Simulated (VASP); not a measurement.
Input of a VASP 6.6.1 run:

File INCAR:

```
PREC = Accurate ; ENCUT = 520
EDIFF = 1E-6 ; ISMEAR = -1
SIGMA = 0.01 ; LREAL = False
LASPH = True ; NELM = 120
ALGO = Normal ; ISIF = 2
LWAVE = False ; LCHARG = False
GGA = PE ; NELECT = 130.0
NBANDS = 86 ; GGA_COMPAT = False
```

The input KPOINTS:

```
regular mesh
0
Gamma
  1 1 1
```

The input POSCAR:

```
AlSi12N16
1.0
    7.6633883300      0.0000000000      0.0000000000
   -3.8316941700      6.6366889800      0.0000000000
    0.0000000000      0.0000000000      5.8522780000
Si N Al
12 16 1
Direct
    0.2327312345      0.8249548859      0.3695285836
    0.4040917372      0.2291769291      0.1209944230
    0.8244197766      0.5960934755      0.1209930560
    0.1752281653      0.4086405146      0.3695265331
    0.5915497658      0.7674536226      0.3695282418
    0.7710040407      0.1757688214      0.1209932269
    0.2328737073      0.8250012945      0.8726169536
    0.4110759666      0.2354365264      0.6208927532
    0.8236870411      0.5891591442      0.6208997590
    0.1751843849      0.4087330306      0.8726171245
    0.5914515457      0.7673159034      0.8726128526
    0.7647616734      0.1765038265      0.6209038600
    0.3331708395      0.6670210120      0.3688016871
    0.6665048316      0.3336835592      0.1208842095
    0.9671152956      0.6726946243      0.3731994618
    0.2948783336      0.9664780163      0.1210520074
    0.6709335896      0.7053187236      0.1210484191
    0.3274620082      0.2952481284      0.3731916016
    0.0336980203      0.3292658442      0.1210494443
    0.7049344740      0.0330761319      0.3731965570
    0.3331649714      0.6670181492      0.8734098073
    0.6665240022      0.3337067635      0.6209980114
    0.9671803970      0.6728483154      0.8687008717
    0.3072667854      0.9687630412      0.6210909666
    0.6607586904      0.6928745665      0.6210889161
    0.3273348266      0.2951845425      0.8687015552
    0.0314338668      0.3393143790      0.6210933589
    0.7049858129      0.0330107378      0.8687068523
   -0.0002214962      0.0004111990     -0.3765690898
```

Potentials or basis: VASP PAW PBE potentials, release 64 (Si, N, Al).

The run is started by

```sh
$ cat potpaw_PBE.64/Si/POTCAR potpaw_PBE.64/N/POTCAR potpaw_PBE.64/Al/POTCAR > POTCAR
$ mpirun -np 1 vasp_gam > vasp.out
```

(1) What does it give for the largest force?

Answers

(1) 0.016 eV/Å.

Caveat: the k points lie up to 1.07 Å⁻¹ apart; the cell carries a net charge on a neutralising background, which shifts energy and pressure.

Cost: the PBE single point behind this (29 atoms in its input) took 56 s of wall time on one MPI rank of Intel Xeon Platinum 8259CL (Skylake/Cascade Lake). The host was shared with other jobs.
